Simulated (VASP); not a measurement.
# InP (F-43m) in VASP: vibrations by perturbation theory with LDA

Aim: the vibrations by perturbation theory of InP with LDA.

Program: VASP 6.6.1. These are calculated values, not measurements. Logs are shortened: lines on timing, memory, paths and dates and some standing lists are left out, and cuts for length are marked.

## (1) The cell of the first run

It takes space group F-43m (No. 216, cubic). The conventional cell has a = 5.861 Å, b = 5.861 Å, c = 5.861 Å, α = 90.00°, β = 90.00°, γ = 90.00°. Within 3.3 Å of In (site symmetry -43m) lie 4 P at 2.54 Å. P (site symmetry -43m) has 4 In at 2.54 Å within 3.3 Å.

## (2) Vibrations by perturbation theory, LDA

The input, INCAR:

```
SYSTEM = InP
  ALGO = Normal
  EDIFF = 1E-8
  ENCUT = 500
  GGA = CA
  GGA_COMPAT = .FALSE.
  IBRION = 8
  ISIF = 2
  ISMEAR = 0
  LASPH = .TRUE.
  LCHARG = .FALSE.
  LEPSILON = .TRUE.
  LREAL = .FALSE.
  LWAVE = .FALSE.
  NBANDS = 16
  NELM = 120
  NSW = 1
  PREC = Accurate
  SIGMA = 0.01
```

The input, KPOINTS:

```
k-points
0
G
  6 6 6
  0 0 0
```

The input, POSCAR:

```
InP
1.0
    0.0000000000      2.9305000000      2.9305000000
    2.9305000000      0.0000000000      2.9305000000
    2.9305000000      2.9305000000      0.0000000000
In P
1 1
Direct
    0.0000000000      0.0000000000      0.0000000000
    0.2500000000      0.2500000000      0.2500000000
```

Potentials or basis: VASP PAW LDA potentials, release 64 (In_d, P).

Run with:

```sh
$ cat potpaw_LDA.64/In_d/POTCAR potpaw_LDA.64/P/POTCAR > POTCAR
$ mpirun -np 1 vasp_std > vasp.out
```

OUTCAR:

```text
SYSTEM = InP
   EDIFF = 1E-8
   ENCUT = 500
   GGA = CA
   IBRION = 8
   ISIF = 2
   ISMEAR = 0
   LASPH = .TRUE.
   LEPSILON = .TRUE.
   LREAL = .FALSE.
   NELM = 120
   NSW = 1
   PREC = Accurate

 ion  position               nearest neighbor table
   1  0.000  0.000  0.000-   2 2.54   2 2.54   2 2.54   2 2.54
   2  0.250  0.250  0.250-   1 2.54   1 2.54   1 2.54   1 2.54

  LATTYP: Found a face centered cubic cell.
 ALAT       =     5.8610000000

  Lattice vectors:

 A1 = (   0.0000000000,   2.9305000000,   2.9305000000)
 A2 = (   2.9305000000,   0.0000000000,   2.9305000000)
 A3 = (   2.9305000000,   2.9305000000,   0.0000000000)

Analysis of symmetry for initial positions (statically):
=====================================================================
 Subroutine PRICEL returns:
 Original cell was already a primitive cell.

 Routine SETGRP: Setting up the symmetry group for a
 face centered cubic supercell.

 Subroutine GETGRP returns: Found 24 space group operations
 (whereof 24 operations were pure point group operations)
 out of a pool of 48 trial point group operations.

The static configuration has the point symmetry T_d .

Analysis of symmetry for dynamics (positions and initial velocities):
=====================================================================
 Subroutine PRICEL returns:
 Original cell was already a primitive cell.

 Routine SETGRP: Setting up the symmetry group for a
 face centered cubic supercell.

 Subroutine GETGRP returns: Found 24 space group operations
 (whereof 24 operations were pure point group operations)
 out of a pool of 48 trial point group operations.

The dynamic configuration has the point symmetry T_d .

 Subroutine INISYM returns: Found 24 space group operations
 (whereof 24 operations are pure point group operations),
 and found     1 'primitive' translations

----------------------------------------------------------------------------------------

                                     Primitive cell

  volume of cell :      50.3333

  direct lattice vectors                    reciprocal lattice vectors
     0.000000000  2.930500000  2.930500000    -0.170619348  0.170619348  0.170619348
     2.930500000  0.000000000  2.930500000     0.170619348 -0.170619348  0.170619348
     2.930500000  2.930500000  0.000000000     0.170619348  0.170619348 -0.170619348

  length of vectors
     4.144352845  4.144352845  4.144352845     0.295521380  0.295521380  0.295521380

  position of ions in fractional coordinates (direct lattice)
     0.000000000  0.000000000  0.000000000
     0.250000000  0.250000000  0.250000000

  ion indices of the primitive-cell ions
   primitive index   ion index
                 1           1
                 2           2

----------------------------------------------------------------------------------------

 KPOINTS: k-points

Automatic generation of k-mesh.
 Grid dimensions read from file:
 generate k-points for:    6    6    6

 Generating k-lattice:
[... 441 lines left out ...]
 ------------------------------------------------------

 Free energy of the ion-electron system (eV)
  ---------------------------------------------------
  ---------------------------------------------------
  free energy    TOTEN  =        -5.12963554 eV

  energy without entropy =       -5.12963554

------------------------ aborting loop because EDIFF is reached ----------------------------------------

--------------------------------------- Ionic step        2  -------------------------------------------

------------------------ aborting loop because EDIFF is reached ----------------------------------------

--------------------------------------- Ionic step        3  -------------------------------------------

------------------------ aborting loop because EDIFF is reached ----------------------------------------

 PIEZOELECTRIC TENSOR FIELD DIRECTION 3  (e Angst)
 -----------------------------------------------------------------------------
    -0.00028 -3.40304  0.00000           (  0.00000 -0.03058  0.00000)
    -3.40304 -0.00028  0.00000           ( -0.03058  0.00000  0.00000)
     0.00000  0.00000 -0.00106           (  0.00000  0.00000 -0.00000)

 PIEZOELECTRIC TENSOR FIELD DIRECTION 3  (C/m^2)
 -----------------------------------------------------------------------------
    -0.00009 -1.08324  0.00000
    -1.08324 -0.00009  0.00000
     0.00000  0.00000 -0.00034

--------------------------------------- Ionic step        4  -------------------------------------------

------------------------ aborting loop because EDIFF is reached ----------------------------------------

[... ionic steps 5 to 6 ...]

--------------------------------------- Ionic step        7  -------------------------------------------

 Free energy of the ion-electron system (eV)
  ---------------------------------------------------
  ---------------------------------------------------
  free energy    TOTEN  =        -0.04910164 eV

  energy without entropy =       -0.04910164

------------------------ aborting loop because EDIFF is reached ----------------------------------------

 INTERNAL STRAIN TENSOR  FOR ION    2  DIRECTION 1   (eV/Angst):
 -----------------------------------------------------------------------------
     0.01506  0.00000  0.00000
     0.00000 -0.00566 -7.32654
     0.00000 -7.32654 -0.00566

 MACROSCOPIC STATIC DIELECTRIC TENSOR (including local field effects in DFT)
 ------------------------------------------------------
          36.817444     0.000000    -0.000000
           0.000000    36.817444     0.000000
          -0.000000    -0.000000    36.817444
 ------------------------------------------------------

 PIEZOELECTRIC TENSOR (including local field effects)  for field in x, y, z        (e  Angst)
          XX          YY          ZZ          XY          YZ          ZX
  --------------------------------------------------------------------------------
  x    -0.00000     0.00000     0.00000    -0.00000    -3.41777     0.00000
  y     0.00000     0.00000     0.00000    -0.00000    -0.00000    -3.41777
  z     0.00000     0.00000     0.00000    -3.41777    -0.00000     0.00000

 PIEZOELECTRIC TENSOR (including local field effects)  for field in x, y, z        (C/m^2)
          XX          YY          ZZ          XY          YZ          ZX
  --------------------------------------------------------------------------------
  x    -0.00000     0.00000     0.00000    -0.00000    -1.08792     0.00000
  y     0.00000     0.00000     0.00000    -0.00000    -0.00000    -1.08792
  z     0.00000     0.00000     0.00000    -1.08792    -0.00000     0.00000

 BORN EFFECTIVE CHARGES (including local field effects) (in |e|, cummulative output)
 ---------------------------------------------------------------------------------
 ion    1
    1     2.91868     0.00000     0.00000
    2    -0.00000     2.91868    -0.00000
    3    -0.00000    -0.00000     2.91868
 ion    2
    1    -2.91868     0.00000     0.00000
    2     0.00000    -2.91868     0.00000
    3     0.00000     0.00000    -2.91868

 INTERNAL STRAIN TENSOR FOR ION    2 for displacements in x,y,z  (eV/Angst):
          X           Y           Z          XY          YZ          ZX
  --------------------------------------------------------------------------------
  x    -0.00000    -0.00000    -0.00000     0.00000    -7.32654     0.00000
  y     0.00000    -0.00000     0.00000     0.00000     0.00000    -7.32654
  z     0.00000     0.00000    -0.00000    -7.32654     0.00000     0.00000

 SECOND DERIVATIVES (NOT SYMMETRIZED)
 ------------------------------------
               1X          1Y          1Z          2X          2Y          2Z
  1X    -7.932662    0.000000    0.000000    7.932662    0.000000    0.000000
  1Y     0.000000   -7.932662    0.000000    0.000000    7.932662    0.000000
  1Z     0.000000    0.000000   -7.932662    0.000000    0.000000    7.932662
  2X     7.889600    0.000000    0.000000   -7.889600    0.000000    0.000000
  2Y     0.000000    7.889600    0.000000    0.000000   -7.889600    0.000000
  2Z     0.000000    0.000000    7.889600    0.000000    0.000000   -7.889600

 Eigenvectors and eigenvalues of the dynamical matrix
 ----------------------------------------------------

   1 f  =    8.895954 THz    55.894929 2PiTHz  296.737095 cm-1    36.790694 meV
             X         Y         Z           dx          dy          dz
      0.000000  0.000000  0.000000     0.000000    0.461913    0.000000
      1.465250  1.465250  1.465250     0.000000   -0.886925    0.000000
[... 21 lines left out ...]
   6 f/i=    0.009919 THz     0.062323 2PiTHz    0.330863 cm-1     0.041022 meV
             X         Y         Z           dx          dy          dz
      0.000000  0.000000  0.000000     0.000000    0.000000    0.886925
      1.465250  1.465250  1.465250     0.000000    0.000000    0.461913

--------------------------------------------------------------------------------------------------------

 MACROSCOPIC STATIC DIELECTRIC TENSOR IONIC CONTRIBUTION
 ------------------------------------------------------
           3.871169    -0.000000    -0.000000
          -0.000000     3.871169    -0.000000
          -0.000000    -0.000000     3.871169
 ------------------------------------------------------

 ELASTIC MODULI CONTR FROM IONIC RELAXATION (kBar)
 Direction    XX          YY          ZZ          XY          YZ          ZX
 --------------------------------------------------------------------------------
 XX          -0.0000      0.0000     -0.0000     -0.0000      0.0000      0.0000
 YY           0.0000     -0.0000      0.0000      0.0000     -0.0000     -0.0000
 ZZ          -0.0000      0.0000     -0.0000      0.0000     -0.0000      0.0000
 XY          -0.0000      0.0000      0.0000   -211.9750      0.0000      0.0000
 YZ           0.0000     -0.0000     -0.0000      0.0000   -211.9750      0.0000
 ZX           0.0000     -0.0000      0.0000      0.0000      0.0000   -211.9750
 --------------------------------------------------------------------------------

 PIEZOELECTRIC TENSOR IONIC CONTR  for field in x, y, z        (C/m^2)
          XX          YY          ZZ          XY          YZ          ZX
  --------------------------------------------------------------------------------
  x    -0.00000     0.00000     0.00000    -0.00000     0.85238    -0.00000
  y    -0.00000     0.00000    -0.00000    -0.00000    -0.00000     0.85238
  z     0.00000    -0.00000    -0.00000     0.85238    -0.00000    -0.00000
```

It took 13 min on 1 thread of Intel Xeon 8481C, shared host; peak memory 0.23 GiB.

What came out:

| Item | Value |
| --- | --- |
| Electronic dielectric tensor (diagonal) | 36.82 |
| Born charges (mean of the diagonal) | In +2.92; P -2.92 e |
| Highest phonon frequency at Γ, LO-TO splitting left out | 297 cm⁻¹ |

Phonon frequencies in cm⁻¹ (negative: imaginary):
```tsv
q point	frequencies
(0.000, 0.000, 0.000)	0 0 0 297 297 297
```

Electronic dielectric tensor:
```
36.82  0.00  0.00
 0.00 36.82  0.00
 0.00  0.00 36.82
```

Born effective charge tensors (e):
atom 1, In
```
2.92 0.00 0.00
0.00 2.92 0.00
0.00 0.00 2.92
```
atom 2, P
```
-2.92  0.00  0.00
 0.00 -2.92  0.00
 0.00  0.00 -2.92
```

Caveat: the cell stands under pressure or tension, which shifts response properties; spin-orbit coupling is left out, which moves the levels of the heavy elements.
